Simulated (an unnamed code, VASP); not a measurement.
## ZnPt3: VASP beside the unnamed code

File INCAR:

```
SYSTEM = ZnPt3
PREC = Accurate ; ENCUT = 500
EDIFF = 1E-7 ; ISMEAR = -1
SIGMA = 0.15 ; LREAL = .FALSE.
LASPH = .TRUE. ; NELM = 120
ALGO = Normal ; ISIF = 3
LWAVE = .FALSE. ; LCHARG = .FALSE.
IBRION = 2 ; NSW = 50
EDIFFG = -0.01 ; GGA_COMPAT = .FALSE.
NELMIN = 4
```

Contents of KPOINTS:

```
Automatic mesh
0
G
  6 6 6
  0 0 0
```

POSCAR

```
ZnPt3
1.0
    3.8930000000      0.0000000000      0.0000000000
    0.0000000000      3.8930000000      0.0000000000
    0.0000000000      0.0000000000      3.8930000000
Zn Pt
1 3
Direct
    0.0000000000      0.0000000000      0.0000000000
    0.0000000000      0.5000000000      0.5000000000
    0.5000000000      0.0000000000      0.5000000000
    0.5000000000      0.5000000000      0.0000000000
```

Input for the unnamed code:

```yaml
crystal:
  lattice:
    - [3.893, 0.0, 0.0]
    - [0.0, 3.893, 0.0]
    - [0.0, 0.0, 3.893]
  atoms:
    - { symbol: Zn, position: [0.0, 0.0, 0.0] }
    - { symbol: Pt, position: [0.0, 0.5, 0.5] }
    - { symbol: Pt, position: [0.5, 0.0, 0.5] }
    - { symbol: Pt, position: [0.5, 0.5, 0.0] }
basis:
  ecutwfc: 462.593566181796
kpoints:
  mp_grid:
    grid: [6, 6, 6]
hamiltonian:
  xc: lda
  dispersion: none
scf:
  occupations:
    method: fermi_dirac
    width: 0.15
relax:
  max_steps: 30
  cell: {}
```

Alike in both runs: task relaxation of cell and atoms; functional LDA; k mesh 6 × 6 × 6; occupations fermi-dirac, width 0.15 eV; no spin polarisation.

|  | VASP | unnamed code |
| --- | --- | --- |
| version | VASP 6.6.1 | unnamed code |
| potentials or method | VASP PAW LDA potentials, release 64 (Zn, Pt), cutoff 500 eV | plane waves, PAW |
| valence electrons in the cell | 42 | 66 |

VASP gave:

```
relaxed volume (Å³/atom)                                                      : 14.31
relaxed length of the cell vector where the two differ most in proportion (Å) : 3.854
```

Problem. What did the unnamed code give for the same quantities?

Solution. Relaxed volume (Å³/atom): 14.25; relaxed length of the cell vector where the two differ most in proportion (Å): 3.849.

LDA's correlation is that of Perdew and Zunger in VASP and of Perdew and Wang (1992) in the unnamed code. VASP's potentials hold 42 valence electrons a cell and the unnamed code's 66, so a difference there can come from the potentials and not from the codes.

Spin-orbit coupling is off throughout.
